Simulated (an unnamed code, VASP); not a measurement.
NiH3 in VASP and in the unnamed code

```
Ni H
1.0
     3.11242    0.00000    0.00000
     0.00000    3.11242    0.00000
     0.00000    0.00000    3.11242
Ni H
1 3
Direct
  0.00000 0.00000 0.00000
  0.00000 0.50000 0.00000
  0.00000 0.00000 0.50000
  0.50000 0.00000 0.00000
```

Alike in both runs: task single point; functional PBE; k mesh 6 × 6 × 6; occupations gaussian, width 0.1 eV; collinear spin.

|  | VASP | unnamed code |
| --- | --- | --- |
| version | VASP 6.6.1 | unnamed code |
| potentials or method | VASP PAW PBE potentials, release 64 (Ni, H) | scalar-relativistic, plane waves, PAW |
| plane-wave cutoff (eV) | 600 | 420 |
| valence electrons in the cell | 13 | 21 |

|  | VASP | unnamed code | unnamed code less VASP |
| --- | --- | --- | --- |
| gap on the k mesh at the Fermi level (eV) | none | none | - |
| pressure (GPa) | 0.7 | 0.7 | -0.03 |
| net moment per atom (μB) | 0.00 | 0.00 | 0.000 |

A gap of «none» marks a metal or a gap that the smearing closes. VASP's potentials hold 13 valence electrons a cell and the unnamed code's 21, so a difference there can come from the potentials and not from the codes. The unnamed code's warnings: seeded moment not kept.

How long it took:

- unnamed code: 2.6 s of wall time on 1 thread of an Arm Neoverse V1, started by `dft run input.yaml --threads 1 --pin off --max-ram 2560MiB --backend cpu --events-out ev --progress --plain --runs-dir out`.

Each run was timed once on a host shared with other jobs, which can slow it. A run may also have computed things that aren't shown. The unnamed code was a development build. These times show the scale of the cost.
